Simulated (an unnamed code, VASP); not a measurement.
## Two plane-wave programs on TiAl

The input POSCAR:

```
TiAl
1.0
    3.1790640000      0.0000000000      0.0000000000
    0.0000000000      3.1790640000      0.0000000000
    0.0000000000      0.0000000000      3.1790640000
Ti Al
1 1
Direct
    0.0000000000      0.0000000000      0.0000000000
    0.5000000000      0.5000000000      0.5000000000
```

Contents of INCAR.step1:

```
SYSTEM = TiAl
PREC = Accurate
ENCUT = 440
EDIFF = 1E-5
ISMEAR = 0
SIGMA = 0.02
LREAL = .False.
LASPH = .True.
NELM = 120
ALGO = Normal
ISIF = 2
LWAVE = .True.
LCHARG = .False.
NBANDS = 14
GGA = PE
GGA_COMPAT = .False.
```

The input INCAR.step2:

```
SYSTEM = TiAl
PREC = Accurate
ENCUT = 440
EDIFF = 1E-6
ISMEAR = 0
SIGMA = 0.02
LREAL = .False.
LASPH = .True.
NELM = 120
ALGO = Normal
ISIF = 2
LWAVE = .False.
LCHARG = .False.
METAGGA = R2SCAN
LHFCALC = .True.
AEXX = 0.25
LMIXTAU = .True.
PRECFOCK = Normal
IVDW = 13
VDW_S6 = 1.0
VDW_S8 = 0.8992
VDW_A1 = 0.4778
VDW_A2 = 5.8779
NBANDS = 14
ISTART = 1
GGA_COMPAT = .False.
```

KPOINTS

```
regular mesh
0
Gamma
  6 6 6
  0 0 0
```

File input.yaml:

```yaml
crystal:
  lattice: { a: 3.179064, b: 3.179064, c: 3.179064, alpha: 90.0, beta: 90.0, gamma: 90.0 }
  space_group: 221
  reduce_to_primitive: true
  atoms:
    - { symbol: Ti, wyckoff: "1a", position: [0.0, 0.0, 0.0] }
    - { symbol: Al, wyckoff: "1b", position: [0.5, 0.5, 0.5] }
hamiltonian:
  xc: r2scan0
  pseudopotentials: { kind: paw }
  dispersion: d4
kpoints:
  mp_grid: { grid: [6, 6, 6] }
scf:
  occupations: { method: gaussian, width: 0.02 }
  n_extra_bands: 6
output:
  forces: true
  stress: true
  eigenvalues: true
  dos: { projected: true, de: 0.05 }
```

Alike in both runs: functional r2SCAN0; dispersion D4; k mesh 6 × 6 × 6; occupations gaussian, width 0.02 eV; no spin polarisation.

```csv
,VASP,unnamed code
version,VASP 6.6.1,unnamed code
potentials or method,"VASP PAW PBE potentials, release 64 (Ti_sv, Al)",unnamed-code PAW
plane-wave cutoff (eV),440,500
valence electrons in the cell,15,15
task,single point,projected density of states
```

|  | VASP | unnamed code | unnamed code less VASP |
| --- | --- | --- | --- |
| gap on the k mesh at the Fermi level (eV) | none | none | - |
| pressure (GPa) | -4.5 | -4.3 | +0.22 |

VASP's potentials were made for PBE, not for r2SCAN0. A gap of «none» marks a metal or a gap that the smearing closes.

Run times:

|  | VASP | unnamed code |
| --- | --- | --- |
| wall time | not given | 42 s |
| run on | 1 core | 1 thread |
| processor | AMD EPYC 9R45 (Zen 5) | Arm Neoverse V2 |
| launch command | `mpirun -np 1 vasp_std > vasp.out` | `dft run input.yaml --threads 1 --pin off --max-ram 2560MiB --backend cpu --events-out ev --progress --plain --runs-dir out` |

Each run was timed once on a host shared with other jobs, which can slow it. A run may also have computed things that aren't shown. The unnamed code was a development build.
